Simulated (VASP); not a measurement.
# Li3H2 (I4/mmm) in VASP: relaxation of cell and atoms with PBE

Aim: the relaxation of cell and atoms of Li3H2 with PBE.

Program: VASP 6.6.1. These are calculated values, not measurements. Logs are shortened: lines on timing, memory, paths and dates and some standing lists are left out, and cuts for length are marked.

### Step 1. The cell of the first run

Symmetry: I4/mmm, No. 139, tetragonal system. Conventional cell: a = 2.847 Å, b = 2.847 Å, c = 12.380 Å, α = 90.00°, β = 90.00°, γ = 90.00°. Within 2.7 Å of Li (site symmetry 4mm) lie 5 H at 2.01 to 2.04 Å. Within 2.7 Å of Li (site symmetry 4/mmm) lie 2 H at 2.04 Å. Within 2.7 Å of H (site symmetry 4mm) lie 6 Li at 2.01 to 2.04 Å.

The cell was generated, and may not be a known phase.

### Step 2. Relaxation of cell and atoms, PBE

INCAR reads:

```
ALGO = Normal
EDIFF = 1E-6
EDIFFG = -0.01
ENCUT = 600
GGA = PE
IBRION = 2
ISIF = 3
ISMEAR = 0
LASPH = T
LCHARG = F
LREAL = F
LWAVE = F
NELM = 60
NSW = 100
PREC = Accurate
SIGMA = 0.1
```

KPOINTS reads:

```
k-points
0
Gamma
  18 18 18
```

POSCAR reads:

```
Li3H2
1.0
   -1.4236738620      1.4236738620      6.1899147019
    1.4236738620     -1.4236738620      6.1899147019
    1.4236738620      1.4236738620     -6.1899147019
Li H
3 2
Direct
    0.3301995926      0.3301995926      0.0000000000
    0.6698004074      0.6698004074      0.0000000000
    0.0000000000      0.0000000000      0.0000000000
    0.1650347067      0.1650347067      0.0000000000
    0.8349652933      0.8349652933      0.0000000000
```

Potentials or basis: VASP PAW PBE potentials, release 64 (Li_sv, H).

Started as:

```bash
$ cat potpaw_PBE.64/Li_sv/POTCAR potpaw_PBE.64/H/POTCAR > POTCAR
$ mpirun -np 1 vasp_std > vasp.out
```

OUTCAR:

```text
EDIFF = 1E-6
   EDIFFG = -0.01
   ENCUT = 600
   GGA = PE
   IBRION = 2
   ISIF = 3
   ISMEAR = 0
   LASPH = T
   LREAL = F
   NELM = 60
   NSW = 100
   PREC = Accurate

 ion  position               nearest neighbor table
   1  0.330  0.330  0.000-
   2  0.670  0.670  0.000-
   3  0.000  0.000  0.000-
   4  0.165  0.165  0.000-
   5  0.835  0.835  0.000-

  LATTYP: Found a body centered tetragonal cell.
 ALAT       =     2.8473477240
 C/A-ratio  =     4.3478459970

  Lattice vectors:

 A1 = (  -1.4236738620,   1.4236738620,   6.1899147019)
 A2 = (   1.4236738620,  -1.4236738620,   6.1899147019)
 A3 = (   1.4236738620,   1.4236738620,  -6.1899147019)

Analysis of symmetry for initial positions (statically):
=====================================================================
 Subroutine PRICEL returns:
 Original cell was already a primitive cell.

 Routine SETGRP: Setting up the symmetry group for a
 body centered tetragonal supercell.

 Subroutine GETGRP returns: Found 16 space group operations
 (whereof 16 operations were pure point group operations)
 out of a pool of 16 trial point group operations.

The static configuration has the point symmetry D_4h.

Analysis of symmetry for dynamics (positions and initial velocities):
=====================================================================
 Subroutine PRICEL returns:
 Original cell was already a primitive cell.

 Routine SETGRP: Setting up the symmetry group for a
 body centered tetragonal supercell.

 Subroutine GETGRP returns: Found 16 space group operations
 (whereof 16 operations were pure point group operations)
 out of a pool of 16 trial point group operations.

The dynamic configuration has the point symmetry D_4h.

 Subroutine INISYM returns: Found 16 space group operations
 (whereof 16 operations are pure point group operations),
 and found     1 'primitive' translations

----------------------------------------------------------------------------------------

                                     Primitive cell

  volume of cell :      50.1840

  direct lattice vectors                    reciprocal lattice vectors
    -1.423673862  1.423673862  6.189914702     0.000000000  0.351204032  0.080776557
     1.423673862 -1.423673862  6.189914702     0.351204032  0.000000000  0.080776557
     1.423673862  1.423673862 -6.189914702     0.351204032  0.351204032  0.000000000

  length of vectors
     6.509127326  6.509127326  6.509127326     0.360373590  0.360373590  0.496677505

  position of ions in fractional coordinates (direct lattice)
     0.330199593  0.330199593  0.000000000
     0.669800407  0.669800407  0.000000000
     0.000000000  0.000000000  0.000000000
     0.165034707  0.165034707  0.000000000
     0.834965293  0.834965293  0.000000000

  ion indices of the primitive-cell ions
   primitive index   ion index
                 1           1
                 2           2
                 3           3
                 4           4
                 5           5

----------------------------------------------------------------------------------------

 KPOINTS: k-points

Automatic generation of k-mesh.
 Grid dimensions read from file:
 generate k-points for:   18   18   18

 Generating k-lattice:

  Cartesian coordinates                     Fractional coordinates (reciprocal lattice)
     0.000000000  0.019511335  0.004487587     0.055555556  0.000000000 -0.000000000
     0.019511335  0.000000000  0.004487587     0.000000000  0.055555556 -0.000000000
     0.019511335  0.019511335  0.000000000     0.000000000  0.000000000  0.055555556

  Length of vectors
     0.020020755  0.020020755  0.027593195

  Shift w.r.t. Gamma in fractional coordinates (k-lattice)
     0.000000000  0.000000000  0.000000000

 Subroutine IBZKPT returns following result:
 ===========================================

 Found    480 irreducible k-points:

 Following reciprocal coordinates:
            Coordinates               Weight
  0.000000  0.000000  0.000000      1.000000
  0.055556  0.000000  0.000000      8.000000
  0.111111  0.000000  0.000000      8.000000
  0.166667 -0.000000  0.000000      8.000000
  0.222222  0.000000 -0.000000      8.000000
  0.277778 -0.000000  0.000000      8.000000
[... 16 lines left out ...]
 -0.277778  0.055556 -0.000000     16.000000
 -0.222222  0.055556  0.000000     16.000000
 [... further k-points ...]
   k-points           NKPTS =    480   k-points in BZ     NKDIM =    480   number of bands    NBANDS=      9
   number of dos      NEDOS =    301   number of ions     NIONS =      5
   total plane-waves  NPLWV = 157464
   dimension x,y,z NGX =    54 NGY =   54 NGZ =   54
   dimension x,y,z NGXF=   108 NGYF=  108 NGZF=  108
   ions per type =               3   2
   NGX,Y,Z   is equivalent  to a cutoff of  13.79, 13.79, 13.79 a.u.
   NGXF,Y,Z  is equivalent  to a cutoff of  27.58, 27.58, 27.58 a.u.
 SYSTEM =  unknown system
   PREC   = accura    normal or accurate (medium, high low for compatibility)
   ISTART =      0    job   : 0-new  1-cont  2-samecut
   ICHARG =      2    charge: 1-file 2-atom 10-const
   ISPIN  =      1    spin polarized calculation?
   LNONCOLLINEAR =      F non collinear calculations
   LSORBIT =      F    spin-orbit coupling
   LASPH  =      T    aspherical Exc in radial PAW
   ENCUT  =  600.0 eV  44.10 Ry    6.64 a.u.  13.00 13.00 13.00*2*pi/ulx,y,z
   NELM   =     60;   NELMIN=  2; NELMDL= -5     # of ELM steps
   EDIFF  = 0.1E-05   stopping-criterion for ELM
   LREAL  =      F    real-space projection
   EDIFFG = -.1E-01   stopping-criterion for IOM
   NSW    =    100    number of steps for IOM
   IBRION =      2    ionic relax: 0-MD 1-quasi-New 2-CG
   NFREE  =      1    steps in history (QN), initial steepest desc. (CG)
   ISIF   =      3    stress and relaxation
   ISYM   =      2    0-nonsym 1-usesym 2-fastsym
   POTIM  = 0.5000    time-step for ionic-motion
   TEBEG  =    0.0;   TEEND  =   0.0 temperature during run
   PSTRESS=    0.0 pullay stress
   NELECT =      11.0000    total number of electrons
   NUPDOWN=      -1.0000    fix difference up-down
   EMIN   =  10.00;   EMAX   =-10.00  energy-range for DOS
   EFERMI =   0.00;   METHOD = LEGACY
   ISMEAR =     0;   SIGMA  =   0.10  broadening in eV -4-tet -1-fermi 0-gaus
   EFERMI_NEDOS =   21; number of points for ismear=-14 and -15
   IALGO  =     38    algorithm
   IMIX   =      4    mixing-type and parameters
     AMIX     =   0.40;   BMIX     =  1.00
     AMIX_MAG =   1.60;   BMIX_MAG =  1.00
  volume/ion in A,a.u.               =      10.04        67.73
  Fermi-wavevector in a.u.,A,eV,Ry     =   0.987076  1.865303 13.256410  0.974319
  Thomas-Fermi vector in A             =   2.118503
   LORBIT       =      0    0 simple, 1 ext, 2 COOP (PROOUT), +10 PAW based schemes
   GGA     = PE    functional components
   LHFCALC =     F    Hartree Fock is set to
   AEXX    =    0.0000 exact exchange contribution
   IVDW    =     0    specifies the selected vdW correction
   LEPSILON=     F    determine dielectric tensor
   LRPA    =     F    only Hartree local field effects (RPA)
 conjugate gradient relaxation of ions
 non-spin polarized calculation
 Gauss-broadening in eV      SIGMA  =   0.10
  energy-cutoff  :      600.00
  volume of cell :       50.18
 maximum number of plane-waves:      1698
 NGX is ok and might be reduce to    54

--------------------------------------- Ionic step        1  -------------------------------------------

 number of electron      11.0000000 magnetization

 Free energy of the ion-electron system (eV)
  ---------------------------------------------------
  ext. energy  EPLUGINS =         0.00000000
  ---------------------------------------------------
  free energy    TOTEN  =       -13.72267127 eV

  energy without entropy =      -13.71711108  energy(sigma->0) =      -13.71989118

------------------------ aborting loop because EDIFF is reached ----------------------------------------

  FORCE on cell =-STRESS in cart. coord.  units (eV):
  Direction    XX          YY          ZZ          XY          YZ          ZX
  --------------------------------------------------------------------------------------
  -------------------------------------------------------------------------------------
  Total       -0.0659488     -0.0659488      0.0896745      0.0000000      0.0000000      0.0000000
  in kB       -2.1054829     -2.1054829      2.8629499      0.0000000      0.0000000      0.0000000
  external PRESSURE =      -0.4493386 kB  Pullay stress =       0.0000000 kB
[... 180 lines left out ...]
  energy  without entropy=      -13.7175480602  energy(sigma->0) =      -13.72044194

--------------------------------------- Ionic step        6  -------------------------------------------

 number of electron      11.0000001 magnetization

 Free energy of the ion-electron system (eV)
  ---------------------------------------------------
  ext. energy  EPLUGINS =         0.00000000
  ---------------------------------------------------
  free energy    TOTEN  =       -13.72338678 eV

  energy without entropy =      -13.71758302  energy(sigma->0) =      -13.72048490

 E-fermi :   1.7422     XC(G=0):  -8.1299

 val. band max:        1.7401898807   @ k =   0.5000   0.1111   0.0556
 cond. band min:       1.7534733681   @ k =  -0.3333  -0.3889   0.2222
 fundamental gap:      0.0132834875
 Fermi energy:         1.7422146035

 k-point     1 :       0.0000    0.0000    0.0000
  band No.  band energies     occupation
      1     -44.5857      2.00000
      2     -44.5394      2.00000
      3     -44.5145      2.00000
      4      -5.1264      2.00000
      5      -3.0539      2.00000
      6      -0.0214      2.00000
      7       6.9190      0.00000
      8       8.4731      0.00000
      9      11.5568      0.00000
[... 265 lines left out ...]
 k-point    24 :      -0.2222    0.0556    0.0000
  band No.  band energies     occupation
      1     -44.5766      2.00000
      2     -44.5314      2.00000
      3     -44.5110      2.00000
      4      -4.5401      2.00000
      5      -2.7333      2.00000
      6       0.6904      2.00000
      7       5.8687      0.00000
      8       7.1831      0.00000
      9       8.8594      0.00000

 [... further k-points ...]

------------------------ aborting loop because EDIFF is reached ----------------------------------------

  FORCE on cell =-STRESS in cart. coord.  units (eV):
  Direction    XX          YY          ZZ          XY          YZ          ZX
  --------------------------------------------------------------------------------------
  -------------------------------------------------------------------------------------
  Total        0.0108016      0.0108016      0.0137466      0.0000000     -0.0000000      0.0000000
  in kB        0.3455329      0.3455329      0.4397424      0.0000000     -0.0000000      0.0000000
  external PRESSURE =       0.3769361 kB  Pullay stress =       0.0000000 kB
[... 20 lines left out ...]
  FREE ENERGIE OF THE ION-ELECTRON SYSTEM (eV)
  ---------------------------------------------------
  free  energy   TOTEN  =       -13.7233867776 eV

  energy  without entropy=      -13.7175830224  energy(sigma->0) =      -13.72048490

 reached required accuracy - stopping structural energy minimisation
```

It took 61 min on 1 thread of Oxide Virtual Turin-like, shared host; peak memory 0.55 GiB.

What came out:

```yaml
Free_energy: -13.7234 eV
Relaxed_volume: 10.02 Å³/atom
Relaxed_cell: a = 6.550 Å, b = 6.550 Å, c = 6.550 Å, α = 155.01°, β = 155.01°, γ = 35.63°
Space_group_after_relaxing_to_0.1_Å: I4/mmm (No. 139)
Energy_gained_by_relaxing: 0.1 meV/atom
Ionic_steps: 6
Pressure_after_relaxing: 0.0 GPa
Largest_force_after_relaxing: 0.008 eV/Å
Band_gap_on_the_k_mesh: zero (an odd number of electrons rules out a gap without spin polarisation)
```

Forces in eV/Å, atoms in the order of the input:
```
Li   0.000  0.000 -0.008
Li   0.000  0.000  0.008
Li   0.000  0.000  0.000
H    0.000  0.000  0.001
H    0.000  0.000 -0.001
```

Step by step:
| step | energy change (eV) | largest force (eV/Å) | pressure (GPa) | volume (Å³) |
| --- | --- | --- | --- | --- |
| 1 | 0.0000 | 0.0115 | -0.04 | 50.18 |
| 2 | -0.0002 | 0.0099 | -0.04 | 50.16 |
| 3 | -0.0005 | 0.0063 | 0.01 | 50.10 |
| 4 | -0.0006 | 0.0163 | 0.10 | 49.98 |
| 5 | -0.0007 | 0.0127 | 0.06 | 50.03 |
| 6 | -0.0007 | 0.0082 | 0.04 | 50.09 |

Final structure:
```yaml
crystal:
  lattice:
    - [-1.41700, 1.41700, 6.23602]
    - [1.41700, -1.41700, 6.23602]
    - [1.41700, 1.41700, -6.23602]
  atoms:
    - { symbol: Li, position: [0.33008, 0.33008, 0.00000] }
    - { symbol: Li, position: [0.66992, 0.66992, 0.00000] }
    - { symbol: Li, position: [0.00000, 0.00000, 0.00000] }
    - { symbol: H, position: [0.16540, 0.16540, 0.00000] }
    - { symbol: H, position: [0.83460, 0.83460, 0.00000] }
```

Caveat: the cutoff is under 1.25 times the usual one of these potentials, so pressure, stress and relaxed cells hold a basis-set (Pulay) error.
